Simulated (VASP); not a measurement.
# Al32N33 (a cell with a defect) in VASP: single point with PBEsol

Aim: the single point of Al32N33 (a cell with a defect) with PBEsol.

Program: VASP 6.6.1. These are calculated values, not measurements. Logs are shortened: lines on timing, memory, paths and dates and some standing lists are left out, and cuts for length are marked.

**1. The cell of the first run**

The cell holds a defect, 65 atoms: a = 8.755 Å, b = 8.755 Å, c = 8.755 Å, α = 90.00°, β = 90.00°, γ = 90.00°.

**2. Single point, PBEsol, collinear spin**

Contents of INCAR:

```
SYSTEM = Al32N33
  PREC = Accurate
  ENCUT = 520
  EDIFF = 1E-6
  ISMEAR = -1
  SIGMA = 0.05
  LREAL = Auto
  LASPH = .TRUE.
  NELM = 150
  ALGO = Normal
  ISIF = 2
  LWAVE = .FALSE.
  LCHARG = .TRUE.
  ISPIN = 2
  MAGMOM = 0 0 0 0 0 0 0 0.167 0 0 0 0 0 0 0 0.167 0 0 0 0 0 0 0 0.167 0 0 0 0 0 0 0 0.167 0 0 0 0 0 0 0 0.167 0 0 0 0 0 0 0 0 0 0 0 0 0 0 0 0 0 0 0 0 0 0 0 0 0.167
  LORBIT = 11
  GGA = PS
  LELF = .TRUE.
  LVHAR = .TRUE.
  NBANDS = 172
  NELECT = 263.0
  ISYM = 0
```

Contents of KPOINTS:

```
Automatic mesh
0
Gamma
  1 1 1
  0.25 0.25 0.25
```

Contents of POSCAR:

```
Al32N33
1.0
    8.7554440000      0.0000000000      0.0000000000
    0.0000000000      8.7554440000      0.0000000000
    0.0000000000      0.0000000000      8.7554440000
Al N
32 33
Direct
    0.9997730000      0.0003250000      0.9969740000
    0.0038890000      0.0045170000      0.4968930000
    0.0000730000      0.4989770000      0.0008490000
    0.9968150000      0.5009050000      0.4996080000
    0.4984410000      0.0006580000      0.0009240000
    0.5003180000      0.9973610000      0.4996980000
    0.4982310000      0.4987430000      0.9999530000
    0.4779440000      0.4785880000      0.4852460000
    0.2493140000      0.2498990000      0.9972370000
    0.2453400000      0.2458590000      0.4970610000
    0.2486640000      0.7512380000      0.0004810000
    0.2519490000      0.7495070000      0.4997260000
    0.7506550000      0.2492670000      0.0005160000
    0.7489390000      0.2525810000      0.4997110000
    0.7507540000      0.7514280000      0.0003810000
    0.7714530000      0.7719520000      0.4824160000
    0.2509460000      0.9989830000      0.2494310000
    0.2507720000      0.9983430000      0.7498430000
    0.2475980000      0.4979500000      0.2478520000
    0.2522130000      0.4997740000      0.7507150000
    0.7518630000      0.0027460000      0.2471480000
    0.7495410000      0.9961460000      0.7500960000
    0.7504190000      0.4993000000      0.2492380000
    0.7455520000      0.5039100000      0.7519310000
    0.9984120000      0.2515240000      0.2494230000
    0.9976870000      0.2514180000      0.7498450000
    0.0022800000      0.7524520000      0.2471120000
    0.9955780000      0.7501830000      0.7501710000
    0.4973570000      0.2482090000      0.2478570000
    0.4991170000      0.2527640000      0.7507440000
    0.4987950000      0.7510460000      0.2492080000
    0.5033630000      0.7461030000      0.7519360000
    0.1246470000      0.1252560000      0.1248340000
    0.1245770000      0.1252060000      0.6255300000
    0.1249380000      0.6250200000      0.1250390000
    0.1244340000      0.6252220000      0.6250000000
    0.6245150000      0.1254960000      0.1251400000
    0.6246780000      0.1250840000      0.6250070000
    0.6246350000      0.6251740000      0.1256410000
    0.5646820000      0.5651020000      0.6466330000
    0.3726130000      0.3732110000      0.1241490000
    0.3618050000      0.3624030000      0.6258120000
    0.3736980000      0.8759630000      0.1247450000
    0.3764570000      0.8732470000      0.6258550000
    0.8754060000      0.3743010000      0.1247310000
    0.8727240000      0.3771010000      0.6257970000
    0.8770100000      0.8775170000      0.1239460000
    0.8869770000      0.8875670000      0.6244400000
    0.3745740000      0.1230680000      0.3745480000
    0.3744540000      0.1242890000      0.8752500000
    0.3714010000      0.6250040000      0.3692360000
    0.3708000000      0.6259290000      0.8823130000
    0.8750760000      0.1277110000      0.3742870000
    0.8743500000      0.1254290000      0.8747990000
    0.8793800000      0.6256740000      0.3678860000
    0.8774560000      0.6241440000      0.8823000000
    0.1225570000      0.3750680000      0.3745440000
    0.1237760000      0.3750080000      0.8751960000
    0.1271490000      0.8756900000      0.3743280000
    0.1248710000      0.8749970000      0.8747960000
    0.6243150000      0.3719940000      0.3692880000
    0.6253250000      0.3712780000      0.8823450000
    0.6251140000      0.8799140000      0.3680220000
    0.6235450000      0.8781270000      0.8823300000
    0.6839630000      0.6847640000      0.6415220000
```

Potentials or basis: VASP PAW PBE potentials, release 64 (Al, N).

Started as:

```bash
> cat potpaw_PBE.64/Al/POTCAR potpaw_PBE.64/N/POTCAR > POTCAR
> mpirun -np 1 vasp_std > vasp.out
```

OUTCAR:

```text
SYSTEM = Al32N33
   PREC = Accurate
   ENCUT = 520
   EDIFF = 1E-6
   ISMEAR = -1
   LREAL = Auto
   LASPH = .TRUE.
   NELM = 150
   ISIF = 2
   ISPIN = 2
   LORBIT = 11
   GGA = PS
   NELECT = 263.0
   ISYM = 0

 ion  position               nearest neighbor table
   1  1.000  0.000  0.997-  47 1.88  60 1.88  54 1.88  33 1.91  28 3.08  22 3.08  15 3.08  11 3.08
                            27 3.08  13 3.08  21 3.08  18 3.08  26 3.08   9 3.09  17 3.12  25 3.12
   2  0.004  0.005  0.497-  48 1.83  34 1.87  53 1.89  59 1.89  16 2.88  10 2.99  25 3.06  17 3.06
                            18 3.10  26 3.10  21 3.11  27 3.11  14 3.11  12 3.11  22 3.14  28 3.14
   3  0.000  0.499  0.001-  56 1.85  45 1.89  58 1.89  35 1.90  19 3.06  25 3.07  23 3.08   9 3.09
                            26 3.09  13 3.09  27 3.09  11 3.10  15 3.11  28 3.11  20 3.11  24 3.12
   4  0.997  0.501  0.500-  46 1.89  55 1.89  57 1.90  36 1.91  14 3.07  23 3.08  16 3.09  25 3.09
                            26 3.09  28 3.09  19 3.11  24 3.12  10 3.12  12 3.12  27 3.12  20 3.14
   5  0.498  0.001  0.001-  64 1.85  43 1.89  50 1.89  37 1.90  29 3.06  17 3.07  31 3.08   9 3.09
                            18 3.09  11 3.09  21 3.09  13 3.10  15 3.11  22 3.11  30 3.11  32 3.12
   6  0.500  0.997  0.500-  44 1.89  63 1.89  49 1.90  38 1.91  12 3.07  31 3.08  16 3.09  22 3.09
                            17 3.09  18 3.09  29 3.11  32 3.12  10 3.12  14 3.12  21 3.12  30 3.14
   7  0.498  0.499  1.000-  62 1.88  52 1.88  41 1.90  39 1.91  30 3.07  20 3.07  24 3.07  32 3.07
                             9 3.08  29 3.09  19 3.09  23 3.10  31 3.11  13 3.11  11 3.11  15 3.13
   8  0.478  0.479  0.485-  40 1.77  61 1.88  51 1.88  42 1.89  10 2.88  19 2.90  29 2.90  20 3.06
                            30 3.06  12 3.09  14 3.09  23 3.16  31 3.16  32 3.31  24 3.32
   9  0.249  0.250  0.997-  58 1.88  50 1.88  41 1.89  33 1.91  30 3.07  20 3.07   7 3.08   3 3.09
                             5 3.09  29 3.09  19 3.09  18 3.09  26 3.09   1 3.09  25 3.11  17 3.11
  10  0.245  0.246  0.497-  42 1.83  34 1.87  57 1.89  49 1.89   8 2.88   2 2.99  17 3.06  25 3.06
                            18 3.10  26 3.10  29 3.10  19 3.10   6 3.12   4 3.12  30 3.14  20 3.14
  11  0.249  0.751  0.000-  52 1.85  60 1.89  43 1.89  35 1.89  27 3.05  17 3.08  18 3.08   1 3.08
                            31 3.09   5 3.09  19 3.10   3 3.10  20 3.10   7 3.11  32 3.12  28 3.12
  12  0.252  0.750  0.500-  44 1.89  51 1.89  59 1.90  36 1.91   6 3.07  31 3.08  18 3.09   8 3.09
                            17 3.09  20 3.10  27 3.11   2 3.11  19 3.12  32 3.12   4 3.12  28 3.14
  13  0.751  0.249  0.001-  62 1.85  54 1.89  45 1.89  37 1.89  21 3.05  25 3.07  26 3.08   1 3.08
                            23 3.09   3 3.09  29 3.10   5 3.10  30 3.10   7 3.11  24 3.12  22 3.12
  14  0.749  0.253  0.500-  46 1.89  61 1.89  53 1.90  38 1.91   4 3.07  23 3.08  26 3.09   8 3.09
                            25 3.09  30 3.10  21 3.11   2 3.11  29 3.12  24 3.12   6 3.12  22 3.14
  15  0.751  0.751  0.000-  64 1.88  56 1.88  47 1.90  39 1.91  22 3.06  28 3.06  32 3.07  24 3.07
                             1 3.08  21 3.08  27 3.08  31 3.10  23 3.10   5 3.11   3 3.11   7 3.13
  16  0.771  0.772  0.482-  65 1.76  63 1.88  55 1.88  48 1.90   2 2.88  21 2.89  27 2.89  22 3.06
                            28 3.06   4 3.09   6 3.09  23 3.15  31 3.15  24 3.34  32 3.34
  17  0.251  0.999  0.249-  43 1.87  59 1.88  49 1.88  33 1.91  10 3.06   2 3.06  27 3.07  29 3.07
                            31 3.07   5 3.07  11 3.08   6 3.09  12 3.09   9 3.11   1 3.12  25 3.13
  18  0.251  0.998  0.750-  60 1.89  44 1.89  50 1.90  34 1.91  11 3.08   1 3.08   5 3.09  12 3.09
                             9 3.09   6 3.09   2 3.10  10 3.10  30 3.11  28 3.12  32 3.13  26 3.13
  19  0.248  0.498  0.248-  51 1.88  35 1.88  41 1.89  57 1.89   8 2.90   3 3.06  25 3.07   7 3.09
                             9 3.09  29 3.09  27 3.09  11 3.10  10 3.10   4 3.11  12 3.12  31 3.12
  20  0.252  0.500  0.751-  42 1.89  52 1.90  58 1.91  36 1.92   8 3.06  30 3.06   7 3.07   9 3.07
                            32 3.08  12 3.10  11 3.10   3 3.11  26 3.11   4 3.14  28 3.14  10 3.14
  21  0.752  0.003  0.247-  63 1.87  37 1.88  47 1.89  53 1.90  16 2.89  13 3.05  25 3.07   1 3.08
                            15 3.08   5 3.09  29 3.10  27 3.10   2 3.11  14 3.11   6 3.12  31 3.13
  22  0.750  0.996  0.750-  48 1.89  64 1.90  54 1.92  38 1.92  28 3.05  16 3.06  15 3.06  32 3.07
                             1 3.08   6 3.09   5 3.11  26 3.12  13 3.12  14 3.14  30 3.14   2 3.14
  23  0.750  0.499  0.249-  61 1.89  55 1.89  45 1.89  39 1.90  25 3.07   4 3.08  14 3.08   3 3.08
                            13 3.09  15 3.10   7 3.10  31 3.12  29 3.12  27 3.13  16 3.15   8 3.16
  24  0.746  0.504  0.752-  40 1.91  46 1.92  65 1.93  56 1.94  62 1.94  32 3.00   7 3.07  15 3.07
                            28 3.07  30 3.08  13 3.12   3 3.12  14 3.12   4 3.12  26 3.12   8 3.32
  25  0.998  0.252  0.249-  45 1.87  53 1.88  57 1.88  33 1.91   2 3.06  10 3.06  21 3.07  19 3.07
[... 46 lines left out ...]
  64  0.624  0.878  0.882-   5 1.85  15 1.88  22 1.90  32 1.94
  65  0.684  0.685  0.642-  40 1.48  16 1.76  32 1.93  24 1.93

IMPORTANT INFORMATION: All symmetrisations will be switched off!
NOSYMM: (Re-)initialisation of all symmetry stuff for point group C_1.

----------------------------------------------------------------------------------------

                                     Primitive cell

  volume of cell :     671.1731

  direct lattice vectors                    reciprocal lattice vectors
     8.755444000  0.000000000  0.000000000     0.114214653  0.000000000  0.000000000
[... 222 lines left out ...]
 spin polarized calculation
  energy-cutoff  :      520.00
  volume of cell :      671.17
 maximum number of plane-waves:     18052
 NGX is ok and might be reduce to    70

 number of electron     262.9999959 magnetization       0.8660072

 Free energy of the ion-electron system (eV)
  ---------------------------------------------------
  ext. energy  EPLUGINS =         0.00000000
  ---------------------------------------------------
  free energy    TOTEN  =      -485.96285010 eV

  energy without entropy =     -485.93567151  energy(sigma->0) =     -485.94926081

 E-fermi :   9.6751     XC(G=0): -11.2036

 val. band max:        9.5501472311   @ k =  -0.2500   0.2500   0.2500
 cond. band min:       9.8050798835   @ k =  -0.2500  -0.2500   0.2500
 fundamental gap:      0.2549326524
 Fermi energy:         9.6750608115

 spin component 1

 k-point     1 :       0.2500    0.2500    0.2500
  band No.  band energies     occupation
      1     -10.6192      1.00000
      2      -8.8538      1.00000
      3      -8.3403      1.00000
      4      -8.3282      1.00000
      5      -8.1835      1.00000
      6      -7.8459      1.00000
[... 573 lines left out ...]
    142      11.5843      0.00000
    143      11.7070      0.00000
 Fermi energy:         9.6750608115

 spin component 2

 k-point     1 :       0.2500    0.2500    0.2500
  band No.  band energies     occupation
      1     -10.6175      1.00000
      2      -8.8405      1.00000
      3      -8.3284      1.00000
      4      -8.3177      1.00000
      5      -8.1709      1.00000
      6      -7.8357      1.00000
[... 573 lines left out ...]
    142      11.6623      0.00000
    143      11.7233      0.00000
 [bands above 143 left out]

------------------------ aborting loop because EDIFF is reached ----------------------------------------

  FORCE on cell =-STRESS in cart. coord.  units (eV):
  Direction    XX          YY          ZZ          XY          YZ          ZX
  --------------------------------------------------------------------------------------
  -------------------------------------------------------------------------------------
  Total       31.3060875     31.2951766     38.1524411      6.7930291     -0.9141845     -0.9113756
  in kB       74.7316985     74.7056529     91.0748343     16.2158430     -2.1822772     -2.1755719
  external PRESSURE =      80.1707285 kB  Pullay stress =       0.0000000 kB

 VOLUME and BASIS-vectors are now :
 -----------------------------------------------------------------------------
  energy-cutoff  :      520.00
  volume of cell :      671.17
      direct lattice vectors                 reciprocal lattice vectors
     8.755444000  0.000000000  0.000000000     0.114214653  0.000000000  0.000000000
     0.000000000  8.755444000  0.000000000     0.000000000  0.114214653  0.000000000
     0.000000000  0.000000000  8.755444000     0.000000000  0.000000000  0.114214653

 POSITION                                       TOTAL-FORCE (eV/Angst)
 -----------------------------------------------------------------------------------
      8.75346      0.00285      8.72895         0.024552      0.036743      0.021249
      0.03405      0.03955      4.35052         0.043251      0.043497     -0.037829
      0.00064      4.36877      0.00743         0.031889      0.014988      0.008855
      8.72756      4.38565      4.37429         0.036792      0.006065      0.010146
      4.36407      0.00576      0.00809         0.011813      0.034269      0.008087
      4.38051      8.73234      4.37508         0.010628      0.038699      0.008549
[... 57 lines left out ...]
      5.45941      7.68839      7.72519        -0.000082     -0.007150     -0.030463
      5.98840      5.99541      5.61681         0.126786      0.105080      0.136184
 -----------------------------------------------------------------------------------
    total drift:                                0.009362      0.015769     -0.013211

  FREE ENERGIE OF THE ION-ELECTRON SYSTEM (eV)
  ---------------------------------------------------
  free  energy   TOTEN  =      -485.9628501044 eV

  energy  without entropy=     -485.9356715146  energy(sigma->0) =     -485.94926081

 total charge

# of ion       s       p       d       tot
------------------------------------------
    1        0.373   0.456   0.000   0.829
    2        0.378   0.473   0.000   0.851
    3        0.376   0.464   0.000   0.840
    4        0.370   0.446   0.000   0.816
    5        0.376   0.464   0.000   0.840
    6        0.370   0.446   0.000   0.815
[... 57 lines left out ...]
   64        1.223   2.627   0.000   3.850
   65        1.250   2.613   0.000   3.864
--------------------------------------------------
tot         52.248 101.305   0.000 153.553

 magnetization (x)

# of ion       s       p       d       tot
------------------------------------------
    1        0.000   0.003   0.000   0.003
    2        0.000   0.003   0.000   0.003
    3        0.000   0.002   0.000   0.002
    4        0.000   0.003   0.000   0.003
    5        0.000   0.002   0.000   0.002
    6        0.000   0.003   0.000   0.003
[... 57 lines left out ...]
   64        0.000  -0.001   0.000  -0.001
   65        0.001   0.000   0.000   0.001
--------------------------------------------------
tot          0.049   0.060   0.000   0.110
```

Wall time 61 min (1 thread of Oxide Virtual Turin-like, shared host); peak memory 1.2 GiB.

Results:

```yaml
Free_energy: -485.9629 eV
Largest_force: 0.262 eV/Å
Net_moment: 0.87 μB per cell
Valence_electrons_inside_the_program's_atomic_spheres: Al 0.83, 0.85, 0.84, 0.82, 0.81, 0.88, 0.79 (each value once); N 3.83, 3.86, 3.84, 3.87, 3.85 (each value once)
```

Forces on the atoms (eV/Å):
```
Al   0.025  0.037  0.021
Al   0.043  0.043 -0.038
Al   0.032  0.015  0.009
Al   0.037  0.006  0.010
Al   0.012  0.034  0.008
Al   0.011  0.039  0.009
Al   0.028  0.036  0.011
Al   0.032  0.028 -0.004
Al   0.007  0.006  0.032
Al  -0.023 -0.018 -0.012
Al   0.009 -0.001  0.034
Al   0.012  0.008  0.024
Al   0.002 -0.001  0.035
Al   0.007  0.006  0.022
Al   0.002 -0.010  0.024
Al  -0.007 -0.003 -0.024
Al  -0.009  0.051  0.042
Al   0.018  0.041  0.021
Al  -0.001  0.045  0.023
Al   0.005  0.038  0.031
Al   0.011  0.061  0.036
Al  -0.001  0.056  0.034
Al   0.008  0.042  0.031
Al  -0.002  0.022  0.040
Al   0.047 -0.007  0.043
Al   0.046  0.011  0.023
Al   0.054  0.004  0.037
Al   0.053 -0.005  0.023
Al   0.047 -0.010  0.023
Al   0.048  0.005  0.028
Al   0.036  0.002  0.035
Al   0.018  0.005  0.041
N   -0.012 -0.019 -0.037
N   -0.018 -0.020  0.028
N   -0.024  0.004 -0.031
N   -0.018 -0.015 -0.026
N   -0.006 -0.022 -0.037
N   -0.025 -0.024 -0.028
N   -0.018 -0.012 -0.020
N   -0.135 -0.122 -0.188
N   -0.017 -0.020 -0.014
N    0.013  0.011 -0.008
N   -0.014 -0.023 -0.022
N    0.001 -0.024 -0.022
N   -0.025 -0.018 -0.019
N   -0.031  0.000 -0.021
N   -0.044 -0.037 -0.020
N   -0.028 -0.032  0.040
N   -0.031 -0.010 -0.037
N   -0.024 -0.015 -0.025
N   -0.034 -0.049 -0.014
N   -0.015  0.014 -0.005
N   -0.026 -0.029 -0.030
N    0.000 -0.028 -0.016
N   -0.066 -0.016 -0.021
N    0.001  0.000 -0.027
N   -0.013 -0.021 -0.038
N   -0.022 -0.018 -0.022
N   -0.033 -0.028 -0.035
N   -0.029 -0.009 -0.014
N   -0.038 -0.033 -0.021
N    0.017 -0.007 -0.011
N   -0.016 -0.065 -0.037
N    0.000 -0.007 -0.030
N    0.127  0.105  0.136
```

Caveat: the cell carries a net charge on a neutralising background, which shifts energy and pressure; the cell is charged against a uniform background, so pressure and absolute levels hang on convention; the PAW data sets were made with another functional, which shifts forces and pressure a little.
